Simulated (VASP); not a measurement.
Set up this calculation in VASP 6.6.1, as the native input.

* Task: single point
* Functional: r2SCAN
* Dispersion: rVV10
* Potentials or basis: VASP PAW PBE potentials, release 64 (S, Mo_sv)
* Cutoff: 440 eV
* k mesh: 12 × 12 × 1
* Occupations: gaussian, width 0.04 eV
* Spin: no spin polarisation
* Dipole correction: yes
* Further INCAR settings: ALGO = Normal; EDIFF = 1e-06; NBANDS = 20

The system is MoS2, a slab with vacuum.

```
S Mo
1.0
     3.20275    0.00000    0.00000
    -1.60138    2.77366    0.00000
     0.00000    0.00000   24.52000
S Mo
2 1
Direct
  0.66667 0.33333 0.30839
  0.66667 0.33333 0.43448
  0.33333 0.66667 0.37142
```

These files were run (other wordings do the same):

POSCAR

```
MoS2
1.0
    3.2027505621      0.0000000000      0.0000000000
   -1.6013752810      2.7736633488      0.0000000000
    0.0000000000      0.0000000000     24.5200000000
S Mo
2 1
Direct
    0.6666666667      0.3333333333      0.3083889645
    0.6666666667      0.3333333333      0.4344764731
    0.3333333333      0.6666666667      0.3714216343
```

INCAR.step1

```
  ALGO = Normal
  DIPOL = 0.5 0.5 0.371
  EDIFF = 1E-5
  ENCUT = 440
  GGA = PE
  GGA_COMPAT = False
  IDIPOL = 3
  ISMEAR = 0
  LASPH = True
  LCHARG = False
  LDIPOL = True
  LREAL = False
  LWAVE = True
  NBANDS = 20
  NELM = 120
  NELMDL = -8
  PREC = Accurate
  SIGMA = 0.04
```

INCAR.step2

```
  ALGO = Normal
  BPARAM = 11.95
  CPARAM = 0.0093
  DIPOL = 0.5 0.5 0.371
  EDIFF = 1E-6
  ENCUT = 440
  GGA_COMPAT = False
  IDIPOL = 3
  ISIF = 2
  ISMEAR = 0
  ISTART = 1
  IVDW_NL = 2
  LASPH = True
  LCHARG = False
  LDIPOL = True
  LMIXTAU = True
  LREAL = False
  LUSE_VDW = True
  LWAVE = False
  METAGGA = R2SCAN
  NBANDS = 20
  NELM = 120
  PREC = Accurate
  SIGMA = 0.04
```

KPOINTS

```
k-points
0
Gamma
  12 12 1
```

Potentials or basis: VASP PAW PBE potentials, release 64 (S, Mo_sv).

Command:

```console
$ cat potpaw_PBE.64/S/POTCAR potpaw_PBE.64/Mo_sv/POTCAR > POTCAR
$ cp INCAR.step1 INCAR
$ mpirun -np 1 vasp_std > vasp.out
$ cp INCAR.step2 INCAR
$ mpirun -np 1 vasp_std > vasp.out
```

It gave:

The largest force is 0.021 eV/Å. The band gap on the k mesh is 1.55 eV (least direct gap 1.70 eV).

Caveat: the PAW data sets were made with another functional, which shifts forces and pressure a little.

It took 10 min on 1 thread of Intel Xeon 8259CL, on a shared host, peak memory 0.67 GiB.
